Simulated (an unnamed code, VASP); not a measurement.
**One calculation of HfO2, two programs**

The input INCAR:

```
  PREC = Accurate
  ENCUT = 520
  EDIFF = 1E-8
  ISMEAR = -1
  SIGMA = 0.01
  LREAL = F
  LASPH = T
  NELM = 120
  ALGO = Normal
  ISIF = 2
  LWAVE = F
  LCHARG = F
  GGA = PE
  LEFG = T
  NBANDS = 18
  GGA_COMPAT = F
```

File KPOINTS:

```
Automatic mesh
0
Gamma
  9 9 9
```

POSCAR

```
HfO2
1.0
    0.0000000000      2.5575000000      2.5830750000
    2.5575000000      0.0000000000      2.5830750000
    2.5575000000      2.5575000000      0.0000000000
Hf O
1 2
Direct
    0.0000000000      0.0000000000      0.0000000000
    0.2500000000      0.2500000000      0.2500000000
    0.7500000000      0.7500000000      0.7500000000
```

Input for the unnamed code:

```yaml
crystal:
  lattice:
    - [0.0, 2.5575, 2.583075]
    - [2.5575, 0.0, 2.583075]
    - [2.5575, 2.5575, 0.0]
  atoms:
    - { symbol: Hf, position: [0.0, 0.0, 0.0] }
    - { symbol: O, position: [0.25, 0.25, 0.25] }
    - { symbol: O, position: [0.75, 0.75, 0.75] }
kpoints:
  mp_grid: { grid: [9, 9, 9] }
scf:
  occupations: { method: fermi_dirac, width: 0.01 }
hamiltonian:
  xc: pbe
  pseudopotentials: { kind: paw }
output:
  forces: true
  stress: true
  eigenvalues: true
  efg: { contact_densities: true }
```

Change from the starting cell: zz strain of +1 %, PAW files.

Alike in both runs: task electric field gradients; functional PBE; k mesh 9 × 9 × 9; occupations fermi-dirac, width 0.01 eV; no spin polarisation.

|  | VASP | unnamed code |
| --- | --- | --- |
| version | VASP 6.6.1 | unnamed code |
| potentials or method | VASP PAW PBE potentials, release 64 (Hf_pv, O) | PAW with the unnamed code's default frozen-core files, scalar-relativistic |
| plane-wave cutoff (eV) | 520 | 420 |
| valence electrons in the cell | 22 | 38 |

The unnamed code gave:

* gap on the k mesh at the Fermi level (eV): 3.76
* pressure (GPa): -4.7
* traceless stress, the component that is largest in VASP (GPa): -2.92
* size of Vzz on the site where it differs most (V/Å²): 12.0

Estimate VASP's values.

gap on the k mesh at the Fermi level (eV): 3.75; pressure (GPa): -8.2; traceless stress, the component that is largest in VASP (GPa): -2.97; size of Vzz on the site where it differs most (V/Å²): 9.4.

The functional is the same, so the differences come from potentials, cutoffs and numerics. VASP's potentials hold 22 valence electrons a cell and the unnamed code's 38, so a difference there can come from the potentials and not from the codes.

Neither program's run includes spin-orbit coupling.

Cost of the runs:

|  | unnamed code | VASP |
| --- | --- | --- |
| wall time | 2.7 s | not given |
| run on | 1 thread | 1 core |
| processor | Intel Xeon 6975P-C (Granite Rapids) | Intel Xeon 8259CL |
| launch command | `dft run input.yaml --threads 1 --pin off --max-ram 4096MiB --backend cpu --events-out ev --progress --plain --runs-dir out` | `mpirun -np 1 vasp_std > vasp.out` |

Each run was timed once on a shared host, so it is rough. A run may also have computed things that aren't shown. The unnamed code was a development build.
